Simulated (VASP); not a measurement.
Ge:

```
Ge
1.0
     3.00765    0.00000    0.00000
    -1.50383    2.60470    0.00000
     0.00000    0.00000    4.91150
Ge
2
Cartesian
  0.0000 1.7365 1.2279
  1.5038 0.8682 3.6836
```

This isn't the form of Ge at room conditions, which is diamond.

| Property | Result |
| --- | --- |
| Program | VASP 6.6.1 |
| Task | relaxation of cell and atoms |
| Functional | PBE |
| Potentials or basis | VASP PAW PBE potentials, release 64 (Ge_d) |
| Cutoff | 600 eV |
| k mesh | 12 × 12 × 7 |
| Occupations | fermi-dirac, width 0.1 eV |
| Spin | no spin polarisation |

At the start: pressure 0.3 GPa; volume 19.24 Å³/atom.

Problem. How do energy, volume and symmetry change on relaxing?

Solution. Over 9 steps the energy falls by 8.0 meV/atom and the volume is 19.37 Å³/atom (+0.7 %); space group P6_3/mmc (No. 194, to 0.1 Å) before and after.

Step by step:
```
step  energy change (eV)  largest force (eV/Å)  pressure (GPa)  volume (Å³)
   1              0.0000                0.0000            0.31        38.48
   2             -0.0073                0.0000            0.03        38.68
   3             -0.0138                0.0000           -0.80        39.27
   4             -0.0153                0.0000           -0.50        39.07
   5             -0.0154                0.0000           -0.58        39.10
   6             -0.0158                0.0000            0.26        38.60
   7             -0.0160                0.0000           -0.07        38.79
   8             -0.0160                0.0000           -0.06        38.78
   9             -0.0161                0.0000            0.06        38.75
```

Final structure:
```yaml
crystal:
  lattice:
    - [3.06796, 0.00000, 0.00000]
    - [-1.53398, 2.65693, 0.00000]
    - [0.00000, 0.00000, 4.75326]
  atoms:
    - { symbol: Ge, position: [0.33333, 0.66667, 0.25000] }
    - { symbol: Ge, position: [0.66667, 0.33333, 0.75000] }
```

A run of the PBE cell relaxation behind this (2 atoms in its input) took 2.9 min on one MPI rank of Intel Xeon Platinum 8488C (Sapphire Rapids). Command: `mpirun -np 1 vasp_std > vasp.out`. The host was shared with other jobs, which can slow a run.
